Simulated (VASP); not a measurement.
Here is a VASP 6.6.1 calculation.

Contents of INCAR:

```
SYSTEM = TmZnS3
PREC = Accurate
ENCUT = 520
EDIFF = 1E-7
ISMEAR = 0
SIGMA = 0.1
LREAL = .False.
LASPH = .True.
NELM = 60
ALGO = Normal
ISIF = 2
LWAVE = .False.
LCHARG = .False.
GGA = PE
NBANDS = 34
```

File KPOINTS:

```
regular mesh
0
Gamma
  4 4 4
  0 0 0
```

POSCAR

```
TmZnS3
1.0
    4.8337142300      0.0000000000      0.0000000000
    0.0000000000      4.8337142300      0.0000000000
    0.0000000000      0.0000000000      4.8605298700
Tm Zn S
1 1 3
Direct
    0.5000000000      0.5000000000      0.5120000200
    0.0000000000      0.0000000000      0.0000000000
    0.5000000000      0.5000000000      0.9739999800
    0.0000000000      0.5000000000      0.5000000000
    0.5000000000      0.0000000000      0.5000000000
```

Potentials or basis: VASP PAW PBE potentials, release 64 (Tm, Zn, S).

Run with:

```console
$ cat potpaw_PBE.64/Tm/POTCAR potpaw_PBE.64/Zn/POTCAR potpaw_PBE.64/S/POTCAR > POTCAR
$ mpirun -np 1 vasp_std > vasp.out
```

Estimate the largest force.

3.503 eV/Å.

Estimate the band gap on the k mesh.

zero (an odd number of electrons rules out a gap without spin polarisation).

What does it give for the pressure?

9.8 GPa.

Forces in eV/Å, atoms in the order of the input:
```
Tm   0.000  0.000 -3.124
Zn   0.000  0.000  0.069
S    0.000  0.000  3.503
S    0.000  0.000 -0.224
S    0.000  0.000 -0.224
```

Caveat: the cell stands under pressure; spin-orbit coupling is left out, which moves the levels of the heavy elements; the run has no spin polarisation; semilocal functionals describe open f shells poorly, which spoils levels, moments and volumes; forces of over 1 eV/Å act on the atoms, so gaps and moduli don't describe the material at rest. With open d or f shells a metallic result of PBE can be an artefact of self-interaction; +U or a hybrid may open a gap.

Run time: the PBE single point behind this (5 atoms in its input) took 6.2 min (wall time) on one MPI rank of AMD EPYC 7R13. The host was shared, so the time is rough.
